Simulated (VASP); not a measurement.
Here is a VASP 6.6.1 calculation.

File INCAR:

```
SYSTEM = SnO
ALGO = Normal
DIPOL = 0.5 0.5 0.407
EDIFF = 1E-6
ENCUT = 520
GGA = PE
GGA_COMPAT = .False.
IDIPOL = 3
ISIF = 2
ISMEAR = 0
IVDW = 12
LASPH = .True.
LCHARG = .False.
LDIPOL = .True.
LREAL = .False.
LWAVE = .False.
NBANDS = 50
NELM = 120
NELMDL = -8
PREC = Accurate
SIGMA = 0.05
```

KPOINTS

```
k-points
0
Gamma
  7 8 1
  0 0 0
```

File POSCAR:

```
SnO
1.0
    3.9359997327      0.0000000000      0.0000000000
    0.0000000000      3.3769184774      0.0000000000
    0.0000000000      0.0000000000     22.8281215840
Sn O
4 4
Direct
    0.1287938813      0.2500000000      0.3138261186
    0.6287938813      0.7500000000      0.1971252862
    1.4621272146      1.0833333333      0.6167008324
    0.9621272146      0.5833333333      0.5000000000
    0.4312061187      0.7500000000      0.2846485793
   -0.0687938813      0.2500000000      0.2263028255
    1.1597149772      0.5833333333      0.5875232931
    1.6597149772      1.0833333333      0.5291775393
```

Potentials or basis: VASP PAW PBE potentials, release 64 (Sn_d, O).

Run with:

```sh
$ cat potpaw_PBE.64/Sn_d/POTCAR potpaw_PBE.64/O/POTCAR > POTCAR
$ mpirun -np 1 vasp_std > vasp.out
```

What does it give for the band gap on the k mesh?

2.24 eV (least direct gap 2.61 eV).

Predict the dispersion energy per atom.

-0.164 eV.

What does it give for the largest force?

0.136 eV/Å.

Forces on the atoms (eV/Å):
```
Sn  -0.033 -0.012  0.131
Sn  -0.027 -0.001 -0.074
Sn   0.027  0.001  0.074
Sn   0.033  0.012 -0.131
O    0.036 -0.009  0.025
O    0.024  0.002 -0.015
O   -0.024 -0.002  0.015
O   -0.036  0.009 -0.025
```

Caveat: the cell differs from its parent crystal (layers slid over each other); spin-orbit coupling is left out, which moves the levels of the heavy elements.

The PBE+D3(BJ) single point behind this (8 atoms in its input) took 24 min (wall time) on one MPI rank of Intel Xeon 8259CL. The host was shared, so the time is rough.
